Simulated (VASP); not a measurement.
Runs of VASP 6.6.1 on Ge. The structure is that of space group I4_1/amd (No. 141), or close to it. The cells are those of the table. 

```csv
cell,gap on the mesh (eV),pressure (GPa)
"a = 4.086, b = 4.086, c = 3.887 Å, angles 61.6, 61.6, 56.8°, 2 atoms",none,(a)
"a = 4.264, b = 4.264, c = 3.677 Å, angles 64.5, 64.5, 51.1°, 2 atoms",none,0.7
"a = 3.909, b = 3.909, c = 4.359 Å, angles 56.1, 56.1, 67.8°, 2 atoms",none,-1.0
"a = 3.964, b = 3.964, c = 4.126 Å, angles 58.6, 58.6, 62.7°, 2 atoms",none,0.0
```

Alike in all rows: task single point; level r2SCAN; potentials or basis VASP PAW PBE potentials, release 64 (Ge_d); no spin polarisation; k mesh 12 × 12 × 12; cutoff (eV) 520; smearing gaussian 0.03 eV.

Problem. Fill in the values left out.

Solution. (a) 0.1.

Caveats: the PAW data sets were made with another functional, which shifts forces and pressure a little; semilocal functionals underestimate gaps, and a narrow one can read as zero (at least some runs); the stress differs along the axes, from -6 to 3 GPa (at least some runs); the stress differs along the axes, from -14 to 8 GPa (at least some runs); the stress differs along the axes, from -4 to 6 GPa (at least some runs); the stress differs along the axes, from -2 to 4 GPa (at least some runs).

A k mesh can miss the band edges, and the runs leave out spin-orbit coupling on Ge.

A gap of «none» marks levels without a gap at the run's occupations.

Cost: 4 timed runs behind this (r2SCAN single point; inputs of 2 atoms) needed 5.2 to 8.8 min of wall time each, on one MPI rank of Intel Xeon Platinum 8259CL (Skylake/Cascade Lake). Launch command: `mpirun -np 1 vasp_std > vasp.out`. The hosts were shared, so the times are rough.
